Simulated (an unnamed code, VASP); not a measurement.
AlCu3 in VASP and in the unnamed code

Contents of INCAR:

```
  PREC = Accurate
  ENCUT = 520
  EDIFF = 1E-6
  ISMEAR = 0
  SIGMA = 0.15
  LREAL = F
  LASPH = T
  NELM = 100
  ALGO = Fast
  ISIF = 2
  LWAVE = F
  LCHARG = T
  LELF = T
  LVHAR = T
  NBANDS = 26
```

KPOINTS

```
Automatic mesh
0
Gamma
  14 14 14
```

Contents of POSCAR:

```
AlCu3
1.0
    0.0000000000      2.8869008896      2.8869008896
    2.8869008896      0.0000000000      2.8869008896
    2.8869008896      2.8869008896      0.0000000000
Al Cu
1 3
Direct
    0.0000000000      0.0000000000      0.0000000000
    0.5000000000      0.5000000000      0.5000000000
    0.2500000000      0.2500000000      0.2500000000
    0.7500000000      0.7500000000      0.7500000000
```

Input for the unnamed code:

```yaml
crystal:
  lattice:
    - [0.0, 2.8869008896, 2.8869008896]
    - [2.8869008896, 0.0, 2.8869008896]
    - [2.8869008896, 2.8869008896, 0.0]
  atoms:
    - { symbol: Al, position: [0.0, 0.0, 0.0] }
    - { symbol: Cu, position: [0.5, 0.5, 0.5] }
    - { symbol: Cu, position: [0.25, 0.25, 0.25] }
    - { symbol: Cu, position: [0.75, 0.75, 0.75] }
basis:
  ecutwfc: 520.0
kpoints:
  mp_grid: { grid: [14, 14, 14] }
hamiltonian:
  xc: lda
  pseudopotentials: { kind: paw, paw: { folder: soft_1 } }
scf:
  occupations: { method: gaussian, width: 0.15 }
output:
  forces: true
  stress: true
  eigenvalues: true
```

Alike in both runs: task single point; functional LDA; k mesh 14 × 14 × 14; occupations gaussian, width 0.15 eV; no spin polarisation.

```csv
,VASP,unnamed code
version,VASP 6.6.1,unnamed code
potentials or method,"VASP PAW LDA potentials, release 64 (Al, Cu)","scalar-relativistic, plane waves, PAW"
plane-wave cutoff (eV),520,520
valence electrons in the cell,36,60
```

VASP gave:

- gap on the k mesh at the Fermi level (eV): none
- pressure (GPa): -5.1

Task: What did the unnamed code give for the same quantities?

Result: gap on the k mesh at the Fermi level (eV): none; pressure (GPa): -5.9.

The unnamed code warns that its potentials were made for another functional, while VASP's fit it. LDA's correlation is that of Perdew and Zunger in VASP and of Perdew and Wang (1992) in the unnamed code. A gap of «none» marks a metal or a gap that the smearing closes. VASP's potentials hold 36 valence electrons a cell and the unnamed code's 60, so a difference there can come from the potentials and not from the codes.

Time and hardware:

- unnamed code: 16 s of wall time on 2 threads of an Arm Neoverse N1, started by `dft run input.yaml --threads 2 --pin off --max-ram 4096MiB --backend cpu --events-out ev --progress --plain --runs-dir out`.

Each time is that of a single run on a shared host, so it is rough. A time includes anything else that the run computed. The unnamed code was a development build.
